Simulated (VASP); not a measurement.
ZnF2, 6 atoms in the cell. The structure is tetragonal, space group P4_2/mnm (No. 136). The conventional cell has a = 4.703 Å, b = 4.703 Å, c = 3.127 Å, α = 90.00°, β = 90.00°, γ = 90.00°. Zn (site symmetry mmm) has 6 F at 2.02 to 2.04 Å within 2.7 Å. Within 2.7 Å of F (site symmetry m2m) lie 3 Zn at 2.02 to 2.04 Å and 1 F at 2.62 Å. 

```yaml
Program: VASP 6.6.1
Task: single point
Functional: PBE
Potentials_or_basis: VASP PAW PBE potentials, release 64 (Zn, F)
Cutoff: 600 eV
k_mesh: 6 × 6 × 8
Occupations: fermi-dirac, width 0.02 eV
Spin: no spin polarisation
Dipole_correction: no
Further_INCAR_settings: ALGO = Normal; EDIFF = 1e-06; NBANDS = 35
```

Potentials or basis: VASP PAW PBE potentials, release 64 (Zn, F).

The run is started by

```bash
$ cat potpaw_PBE.64/Zn/POTCAR potpaw_PBE.64/F/POTCAR > POTCAR
$ mpirun -np 1 vasp_std > vasp.out
```

Hardware: 1 thread of Oxide Virtual Turin-like Processor, on a shared host.

Q: Estimate the wall time of this run.

A: Run time: 92 s on 1 thread of Oxide Virtual Turin-like Processor, on a shared host, peak memory 0.23 GiB. Counts: scf iterations 14, k points 50.
